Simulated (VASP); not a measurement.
Write the native input for VASP 6.6.1 that does the following.

```
Task                   : single point
Functional             : PBE
Potentials or basis    : VASP PAW PBE potentials, release 64 (Si, As)
Cutoff                 : 520 eV
k mesh                 : 6 × 6 × 6
Occupations            : gaussian, width 0.1 eV
Spin                   : no spin polarisation
Dipole correction      : no
Further INCAR settings : ALGO = Fast; EDIFF = 1e-07; NBANDS = 16
```

The structure of Si3As lies in POSCAR:

```
Si3As
1.0
    0.0000000000      3.1815911343      3.1815911343
    3.1815911343      0.0000000000      3.1815911343
    3.1815911343      3.1815911343      0.0000000000
Si As
3 1
Direct
    0.2500000000      0.2500000000      0.2500000000
    0.5000000000      0.5000000000      0.5000000000
    0.7500000000      0.7500000000      0.7500000000
    0.0000000000      0.0000000000      0.0000000000
```

The cell was generated, and may not be a known phase.

These files were run (other wordings do the same):

INCAR

```
SYSTEM = Si3As
ALGO     = Fast           ! electronic algorithm
EDIFF    = 1E-7           ! SCF threshold, eV
ENCUT    = 520            ! plane-wave cutoff, eV
GGA      = PE             ! functional
ISIF     = 2              ! what is computed and relaxed
ISMEAR   = 0              ! smearing method
LASPH    = .TRUE.         ! aspherical terms in the spheres
LCHARG   = .FALSE.        ! write CHGCAR
LREAL    = .FALSE.        ! projectors in reciprocal space
LWAVE    = .FALSE.        ! write WAVECAR
NBANDS   = 16             ! bands
NELM     = 80             ! most SCF steps
PREC     = Accurate       ! precision mode
SIGMA    = 0.1            ! smearing width, eV
```

KPOINTS

```
k-points
0
G
  6 6 6
  0 0 0
```

Potentials or basis: VASP PAW PBE potentials, release 64 (Si, As).

The run is started by

```sh
$ cat potpaw_PBE.64/Si/POTCAR potpaw_PBE.64/As/POTCAR > POTCAR
$ mpirun -np 1 vasp_std > vasp.out
```

It gave:

```
Pressure               : 0.1 GPa
Band gap on the k mesh : zero (an odd number of electrons rules out a gap without spin polarisation)
```

Caveat: an odd number of electrons without spin polarisation forces a metal; a magnetic or distorted state may lie lower.

It took 33 s on 1 thread of Oxide Virtual Turin-like Processor (shared host), peak memory 0.17 GiB.
